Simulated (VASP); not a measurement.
SiSO3: single point with r2SCAN

The system is SiSO3.

```xyz
10
Lattice="2.4326 4.2134 0.0000 -2.4326 4.2134 0.0000 0.0000 -2.8089 4.4148" Properties=species:S:1:pos:R:3 pbc="T T T"
Si    0.0000    0.0000    0.0000
Si    0.0000    2.8089    2.2074
S     0.0000    0.0000    3.3111
S     0.0000    5.6179    1.1037
O     0.9808    1.6987    3.3111
O     0.4711    4.2134    3.3111
O    -1.4518    2.5147    3.3111
O    -0.9808    3.9191    1.1037
O    -0.4711    1.4045    1.1037
O     1.4518    3.1032    1.1037
```

```
Program             : VASP 6.6.1
Task                : single point
Functional          : r2SCAN
Potentials or basis : VASP PAW PBE potentials, release 64 (Si, S, O)
Cutoff              : 660 eV
k mesh              : 5 × 5 × 5
Occupations         : gaussian, width 0.165 eV
Spin                : no spin polarisation
```

```yaml
Pressure: -0.5 GPa
Largest_force: 0.044 eV/Å
Band_gap_on_the_k_mesh: zero (bands 28 and 29 overlap by 0.19 eV)
```

Forces on the atoms (eV/Å):
```
Si   0.000  0.000  0.000
Si   0.000  0.000  0.000
S    0.000  0.000  0.000
S    0.000  0.000  0.000
O   -0.022 -0.038  0.000
O    0.044  0.000  0.000
O   -0.022  0.038  0.000
O    0.022  0.038  0.000
O   -0.044  0.000  0.000
O    0.022 -0.038  0.000
```

Stress tensor (GPa, compression positive):
```
-0.62  0.00  0.00
 0.00 -0.62  0.00
 0.00  0.00 -0.39
```

Levels at points of the mesh, in eV from the Fermi level:
| k point | band 26 | band 27 | band 28 | band 29 | band 30 | band 31 |
| --- | --- | --- | --- | --- | --- | --- |
| (0.00, 0.00, 0.00) | -3.62 | -1.61 | 0.29 | 1.56 | 1.79 | 1.79 |

It took 5.7 min on 1 thread of Intel Xeon 8481C, with other jobs on the host, peak memory 0.34 GiB.

Caveat: the PAW data sets were made with another functional, which shifts forces and pressure a little.
